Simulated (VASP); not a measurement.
Set up this calculation in VASP 6.6.1, as the native input.

- Task: single point
- Functional: PBEsol
- Potentials or basis: VASP PAW PBE potentials, release 64 (Al, Ru_pv)
- Cutoff: 520 eV
- k mesh: 12 × 12 × 4
- Occupations: gaussian, width 0.1 eV
- Spin: no spin polarisation
- Dipole correction: no
- Further INCAR settings: ALGO = Fast; EDIFF = 1e-07; NBANDS = 29

The structure of Al2Ru lies in POSCAR:

```
Al2Ru
1.0
    3.1213577630      0.0000000000      0.0000000000
    0.0000000000      3.1213577630      0.0000000000
    0.5053862492      0.0000000000      8.4231041537
Al Ru
4 2
Direct
    0.5002102023      0.5000000000      0.1589631829
   -0.0002102023      0.0000000000      0.3410368171
    0.0002102023      0.0000000000      0.6589631829
    0.4997897977      0.5000000000      0.8410368171
    0.0000000000      0.0000000000      0.0000000000
    0.5000000000      0.5000000000      0.5000000000
```

This cell differs from its parent crystal: shear of c along a, cell held: +6.0 %, then relaxed in part.

One way to write it, as run:

INCAR

```
ALGO     = Fast           # electronic algorithm
EDIFF    = 1E-7           # SCF threshold, eV
ENCUT    = 520            # plane-wave cutoff, eV
GGA      = PS             # functional
ISIF     = 2              # what is computed and relaxed
ISMEAR   = 0              # smearing method
LASPH    = T              # aspherical terms in the spheres
LCHARG   = F              # write CHGCAR
LREAL    = F              # projectors in reciprocal space
LWAVE    = F              # write WAVECAR
NBANDS   = 29             # bands
NELM     = 80             # most SCF steps
PREC     = Accurate       # precision mode
SIGMA    = 0.1            # smearing width, eV
```

KPOINTS

```
k-points
0
Gamma
  12 12 4
```

Potentials or basis: VASP PAW PBE potentials, release 64 (Al, Ru_pv).

Launch:

```bash
$ cat potpaw_PBE.64/Al/POTCAR potpaw_PBE.64/Ru_pv/POTCAR > POTCAR
$ mpirun -np 1 vasp_std > vasp.out
```

It gave:

```
Pressure               : 0.6 GPa
Band gap on the k mesh : zero (bands 20 and 21 overlap by 0.26 eV)
```

Caveat: the cell differs from its parent crystal (shear of c along a, cell held: +6.0 %, then relaxed in part); the PAW data sets were made with another functional, which shifts forces and pressure a little.

Run time: 4.5 min on 1 thread of Intel(R) Xeon(R) Platinum 8488C (Sapphire Rapids), on a shared host, peak memory 0.44 GiB.
